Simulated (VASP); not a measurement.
## Ti4C: single point with LDA

System: Ti4C, a slab with vacuum.

```
Ti C
1.0
     2.86412    0.00000    0.00000
    -1.43206    2.48040    0.00000
     0.00000    0.00000   22.24124
Ti C
4 1
Direct
  0.66667 0.33333 0.17985
  0.33333 0.66667 0.28180
  0.66667 0.33333 0.38787
  0.16556 0.33113 0.50353
  0.83333 0.66667 0.54282
```

| Quantity | Value |
| --- | --- |
| Program | VASP 6.6.1 |
| Task | single point |
| Functional | LDA |
| Potentials or basis | VASP PAW LDA potentials, release 64 (Ti_sv, C_h) |
| Cutoff | 1000 eV |
| k mesh | 9 × 9 × 1 |
| Occupations | gaussian, width 0.1 eV |
| Spin | no spin polarisation |
| Dipole correction | yes |
| Further INCAR settings | ALGO = Normal; EDIFF = 1e-06; NBANDS = 34; NELMDL = -8 |

```yaml
Largest_force: 0.501 eV/Å
Band_gap_on_the_k_mesh: zero (bands 26 and 27 overlap by 0.72 eV)
```

Forces on the atoms (eV/Å):
```
Ti   0.000  0.014  0.501
Ti   0.000 -0.041 -0.083
Ti   0.000  0.079 -0.411
Ti   0.000  0.017 -0.070
C    0.000 -0.069  0.064
```

Levels at points of the mesh, in eV from the Fermi level:
```
           k point  band 24  band 25  band 26  band 27  band 28  band 29
(0.00, 0.00, 0.00)    -0.43    -0.12     0.52     0.72     0.80     0.80
```

It took 13 min on 1 thread of AMD EPYC 7R13 Processor (Zen 3), with other jobs on the host, peak memory 0.52 GiB.
